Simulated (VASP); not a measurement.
# Al (P6_3/mmc) in VASP: a series of runs, part 2 of 2

VASP 6.6.1. The steps go on from the part before.

### Step 3. Single point, PBE+D3(BJ)

This run uses another cell than the first one, of 19.71 Å³/atom.

INCAR reads:

```
SYSTEM = Al
ALGO = Fast
EDIFF = 1E-7
ENCUT = 520
GGA = PE
ISIF = 2
ISMEAR = 0
IVDW = 12
LASPH = .True.
LCHARG = .False.
LREAL = .False.
LWAVE = .False.
NBANDS = 14
NELM = 60
PREC = Accurate
SIGMA = 0.15
```

KPOINTS reads:

```
k-points
0
Gamma
  18 18 4
  0 0 0
```

POSCAR reads:

```
Al
1.0
    3.0114000000      0.0000000000      0.0000000000
   -1.5057000000      2.6079489009      0.0000000000
    0.0000000000      0.0000000000     10.0395000000
Al
4
Direct
    0.0000000000      0.0000000000      0.0000000000
    0.3333333333      0.6666666667      0.2500000000
    0.0000000000      0.0000000000      0.5000000000
    0.6666666667      0.3333333333      0.7500000000
```

Potentials or basis: VASP PAW PBE potentials, release 64 (Al).

Command:

```bash
> cat potpaw_PBE.64/Al/POTCAR > POTCAR
> mpirun -np 1 vasp_std > vasp.out
```

It took 2.3 min on 1 thread of Intel Xeon Platinum 8259CL at 2.50GHz (Skylake/Cascade Lake), shared host; peak memory 0.26 GiB.

The run converged. Its results:

```yaml
Free_energy: -15.6513 eV
Pressure: -11.1 GPa
Band_gap_on_the_k_mesh: zero (bands 6 and 7 overlap by 4.67 eV)
Dispersion_energy_per_atom: -0.280 eV
```

Stress tensor (GPa, compression positive):
```
-11.26   0.00   0.00
  0.00 -11.26   0.00
  0.00   0.00 -10.90
```

Levels at points of the mesh, in eV from the Fermi level:
```csv
k point,band 2,band 3,band 4,band 5,band 6,band 7,band 8,band 9,band 10,band 11
"(0.00, 0.00, 0.00)",-8.47,-8.47,-4.36,-3.96,2.78,2.79,9.59,9.59,9.93,9.93
"(0.50, 0.00, 0.00)",-4.49,-3.35,-3.21,-3.13,-2.93,0.82,0.93,1.03,1.45,5.08
"(0.00, 0.00, 0.50)",-9.56,-6.66,-6.66,-0.99,-0.99,7.06,7.06,9.83,9.83,9.83
"(0.50, 0.00, 0.50)",-4.36,-4.09,-4.09,-1.63,-1.63,-1.14,-1.14,3.83,3.83,4.35
```

Caveat: the cell stands under tension.

### Step 4. Single point, PBE+D3(BJ)

This run uses another cell than the first one, of 19.81 Å³/atom.

INCAR, as its differences from that of step 3:

```diff
@@ -2,3 +2,3 @@
 ALGO = Fast
-EDIFF = 1E-7
+EDIFF = 1E-6
 ENCUT = 520
@@ -13,3 +13,3 @@
 NBANDS = 14
-NELM = 60
+NELM = 100
 PREC = Accurate
```

KPOINTS is that of step 3.

POSCAR reads:

```
Al
1.0
    2.8538000000      0.0000000000      0.0000000000
   -1.4269000000      2.4714632973      0.0000000000
    0.0000000000      0.0000000000     11.2371000000
Al
4
Direct
    0.0000000000      0.0000000000      0.0000000000
    0.3333333333      0.6666666667      0.2500000000
    0.0000000000      0.0000000000      0.5000000000
    0.6666666667      0.3333333333      0.7500000000
```

Command:

```bash
> cat potpaw_PBE.64/Al/POTCAR > POTCAR
> mpirun -np 1 vasp_std > vasp.out
```

Run time: 1.8 min. Hardware: 1 thread of Intel Xeon Platinum 8259CL at 2.50GHz (Skylake/Cascade Lake), shared host; peak memory 0.26 GiB.

The run converged. Its results:

```yaml
Free_energy: -15.5030 eV
Pressure: -9.4 GPa
Band_gap_on_the_k_mesh: zero (bands 6 and 7 overlap by 3.41 eV)
Dispersion_energy_per_atom: -0.279 eV
```

Stress tensor (GPa, compression positive):
```
 -7.70   0.00   0.00
  0.00  -7.70   0.00
  0.00   0.00 -12.79
```

Levels at points of the mesh, in eV from the Fermi level:
```
           k point  band 4  band 5  band 6  band 7  band 8  band 9
(0.00, 0.00, 0.00)   -6.06   -4.41    0.43    0.43    7.47    8.16
(0.50, 0.00, 0.00)   -3.07   -2.63   -2.63   -0.31   -0.01    1.15
(0.00, 0.00, 0.50)   -7.38   -2.55   -2.55    3.92    3.92   11.74
(0.50, 0.00, 0.50)   -3.68   -1.71   -1.71   -1.24   -1.24    2.88
```

Caveat: the stress differs along the axes, from -13 to -8 GPa.

### Step 5. Single point, PBE+D3(BJ)

This run uses another cell than the first one, of 19.96 Å³/atom.

INCAR reads:

```
SYSTEM = Al
ALGO = Normal
EDIFF = 1E-6
ENCUT = 520
GGA = PE
ISIF = 2
ISMEAR = 0
IVDW = 12
LASPH = .True.
LCHARG = .True.
LELF = .True.
LREAL = .False.
LVHAR = .True.
LWAVE = .False.
NBANDS = 14
NELM = 60
PREC = Accurate
SIGMA = 0.15
```

KPOINTS is that of step 4.

POSCAR reads:

```
Al
1.0
    2.9720000000      0.0000000000      0.0000000000
   -1.4860000000      2.5738275000      0.0000000000
    0.0000000000      0.0000000000     10.4387000000
Al
4
Direct
    0.0000000000      0.0000000000      0.0000000000
    0.3333333333      0.6666666667      0.2500000000
    0.0000000000      0.0000000000      0.5000000000
    0.6666666667      0.3333333333      0.7500000000
```

Potentials or basis: VASP PAW PBE potentials, release 64 (Al).

Command:

```bash
> cat potpaw_PBE.64/Al/POTCAR > POTCAR
> mpirun -np 1 vasp_std > vasp.out
```

OUTCAR:

```text
SYSTEM = Al
   EDIFF = 1E-6
   ENCUT = 520
   GGA = PE
   ISIF = 2
   ISMEAR = 0
   IVDW = 12
   LASPH = .True.
   LREAL = .False.
   NELM = 60
   PREC = Accurate
 IVDW          = 12

 ion  position               nearest neighbor table
   1  0.000  0.000  0.000-   2 3.12   4 3.12   2 3.12   4 3.12   4 3.12   2 3.12
   2  0.333  0.667  0.250-   1 3.12   3 3.12   1 3.12   3 3.12   1 3.12   3 3.12
   3  0.000  0.000  0.500-   2 3.12   4 3.12   2 3.12   4 3.12   4 3.12   2 3.12
   4  0.667  0.333  0.750-   1 3.12   3 3.12   1 3.12   3 3.12   1 3.12   3 3.12

  LATTYP: Found a hexagonal cell.
 ALAT       =     2.9720000000
 C/A-ratio  =     3.5123485868

  Lattice vectors:

 A1 = (   2.9720000000,   0.0000000000,   0.0000000000)
 A2 = (  -1.4860000000,   2.5738275000,   0.0000000000)
 A3 = (   0.0000000000,   0.0000000000,  10.4387000000)

Analysis of symmetry for initial positions (statically):
=====================================================================
 Subroutine PRICEL returns:
 Original cell was already a primitive cell.

 Routine SETGRP: Setting up the symmetry group for a
 hexagonal supercell.

 Subroutine GETGRP returns: Found 24 space group operations
[... 193 lines left out ...]
     13      16.6406      0.00000
     14      17.4347      0.00000
[... 377 lines left out ...]
      1       0.8139      2.00000
      2       2.1146      2.00000
      3       2.1237      2.00000
      4       3.2145      2.00000
      5       4.4825      2.00000
      6       4.5196      2.00000
      7       5.7386      1.99985
      8       6.4021      0.01345
      9       7.9951      0.00000
     10       8.7202      0.00000
     11       9.1291      0.00000
     12      10.3490      0.00000
     13      10.3927      0.00000
     14      12.2983      0.00000

 [... further k-points ...]

------------------------ aborting loop because EDIFF is reached ----------------------------------------

 Edisp (eV)   -1.10576

 E8    (eV) :    -0.4938

  FORCE on cell =-STRESS in cart. coord.  units (eV):
  Direction    XX          YY          ZZ          XY          YZ          ZX
  --------------------------------------------------------------------------------------
  -------------------------------------------------------------------------------------
  Total      -5.30169    -5.30169    -6.16469     0.00000     0.00000    -0.00000
  in kB    -106.37763  -106.37763  -123.69351     0.00000     0.00000    -0.00000
  external pressure =     -112.15 kB  Pullay stress =        0.00 kB

 VOLUME and BASIS-vectors are now :
 -----------------------------------------------------------------------------
  energy-cutoff  :      520.00
  volume of cell :       79.85
      direct lattice vectors                 reciprocal lattice vectors
     2.972000000  0.000000000  0.000000000     0.336473755  0.194263213  0.000000000
    -1.486000000  2.573827500  0.000000000     0.000000000  0.388526426  0.000000000
     0.000000000  0.000000000 10.438700000     0.000000000  0.000000000  0.095797369

 POSITION                                       TOTAL-FORCE (eV/Angst)
 -----------------------------------------------------------------------------------
      0.00000      0.00000      0.00000         0.000000      0.000000     -0.000000
     -0.00000      1.71589      2.60968         0.000000     -0.000000      0.000000
      0.00000      0.00000      5.21935        -0.000000      0.000000     -0.000000
      1.48600      0.85794      7.82903        -0.000000      0.000000      0.000000
 -----------------------------------------------------------------------------------
    total drift:                               -0.000000      0.000000      0.000000

  FREE ENERGIE OF THE ION-ELECTRON SYSTEM (eV)
  ---------------------------------------------------
  free  energy   TOTEN  =       -15.5707256762 eV

  energy  without entropy=      -15.5507740315  energy(sigma->0) =      -15.56074985
```

Wall time 74 s (1 thread of Intel Xeon Platinum 8259CL at 2.50GHz (Skylake/Cascade Lake), shared host); peak memory 0.25 GiB.

Results:

```
Free energy                : -15.5707 eV
Pressure                   : -11.2 GPa
Band gap on the k mesh     : zero (bands 6 and 7 overlap by 4.09 eV)
Dispersion energy per atom : -0.276 eV
```

Caveat: the cell stands under tension.

### Step 6. Summary

```tsv
cell	gap on the mesh (eV)	pressure (GPa)
a = 2.893, b = 2.893, c = 10.838 Å, angles 90.0, 90.0, 120.0°, 4 atoms	none	-10.1
a = 3.011, b = 3.011, c = 10.040 Å, angles 90.0, 90.0, 120.0°, 4 atoms	none	-11.1
a = 2.854, b = 2.854, c = 11.237 Å, angles 90.0, 90.0, 120.0°, 4 atoms	none	-9.4
a = 2.972, b = 2.972, c = 10.439 Å, angles 90.0, 90.0, 120.0°, 4 atoms	none	-11.2
```

Alike in all rows: task single point; level PBE+D3(BJ); potentials or basis VASP PAW PBE potentials, release 64 (Al); no spin polarisation; k mesh 18 × 18 × 4; cutoff (eV) 520; smearing gaussian 0.15 eV.

Caveats: the cell stands under tension (at least some runs); the stress differs along the axes, from -13 to -8 GPa (at least some runs).

Absolute energies hang on the potentials; compare differences alone.
